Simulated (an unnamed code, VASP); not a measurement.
# One calculation of In3Sb2As, two programs

```
In Sb As
1.0
     3.14247   -3.20321    0.00000
     3.14247    3.20321    0.00000
     0.00000    0.00000    8.63105
In Sb As
3 2 1
Direct
  0.22393 0.77607 0.50324
  0.77607 0.22393 0.50324
  0.00000 0.00000 0.84283
  0.00000 0.50000 0.18047
  0.50000 0.00000 0.18047
  0.50000 0.50000 0.73250
```

Alike in both runs: functional PBE; k mesh 3 × 3 × 3; occupations gaussian, width 0.2 eV; no spin polarisation.

The unnamed code relaxed the structure, and its values are those at the end. VASP's run is a single point on that final structure, the one shown.

|  | VASP | unnamed code |
| --- | --- | --- |
| version | VASP 6.6.1 | unnamed code |
| potentials or method | VASP PAW PBE potentials, release 64 (In_d, Sb, As) | scalar-relativistic, plane waves, PAW |
| plane-wave cutoff (eV) | 520 | 420 |
| valence electrons in the cell | 54 | 84 |

```csv
,VASP,unnamed code,unnamed code less VASP
gap on the k mesh at the Fermi level (eV),none,none,-
pressure (GPa),-0.2,-0.1,+0.01
rms of the force components (eV/Å),0.012,0.010,-0.0021
```

A gap of «none» marks a metal or a gap that the smearing closes. The functional is the same, so the differences come from potentials, cutoffs and numerics. VASP's potentials hold 54 valence electrons a cell and the unnamed code's 84, so a difference there can come from the potentials and not from the codes.

The k mesh is coarse, so the values compare programs but aren't converged. Neither program's run includes spin-orbit coupling.

How long it took:

- unnamed code: 160 s of wall time on 1 thread of an Arm Neoverse V1, started by `dft run input.yaml --threads 1 --pin off --max-ram 2560MiB --backend cpu --events-out ev --progress --plain --runs-dir out`.

Each run was timed once on a shared host, so it is rough. The unnamed code's time covers its whole relaxation, of 17 steps. The unnamed code was a development build.
